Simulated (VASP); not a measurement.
La2O3:

```xyz
5
Lattice="6.2668 0.0000 0.0000 -3.1334 5.4272 0.0000 0.0000 0.0000 3.2998" Properties=species:S:1:pos:R:3 pbc="T T T"
La    0.0000    3.6181    1.6499
La    3.1334    1.8091    1.6499
O     1.5416    2.6701    0.0000
O    -1.5918    2.7571    0.0000
O     3.1836    0.0000    0.0000
```

Base run:

```yaml
Program: VASP 6.6.1
Functional: r2SCAN
Potentials_or_basis: VASP PAW PBE potentials, release 64 (La, O)
Cutoff: 660 eV
k_mesh: 4 × 4 × 6
Occupations: gaussian, width 0.01 eV
Spin: no spin polarisation
```

Its results: band gap on the k mesh 1.89 eV (least direct gap 2.42 eV); pressure 1.0 GPa; largest force 0.052 eV/Å.

The run is repeated on the same cell with these changes: k mesh from 4 × 4 × 6 to 3 × 3 × 5. What comes out?

Band gap on the k mesh 2.13 eV (least direct gap 2.42 eV); pressure 0.9 GPa; largest force 0.052 eV/Å.

Caveats: the PAW data sets were made with another functional, which shifts forces and pressure a little; spin-orbit coupling is left out, which moves the levels of the heavy elements.

A k mesh can miss the band edges.

Timing: of two timed runs behind this (r2SCAN single point; inputs of 5 atoms), the shorter needed 7.2 min of wall time and the longer 7.5 min, on one MPI rank of Intel Xeon 8481C. Launch command: `mpirun -np 1 vasp_std > vasp.out`. The hosts were shared, so the times are rough.
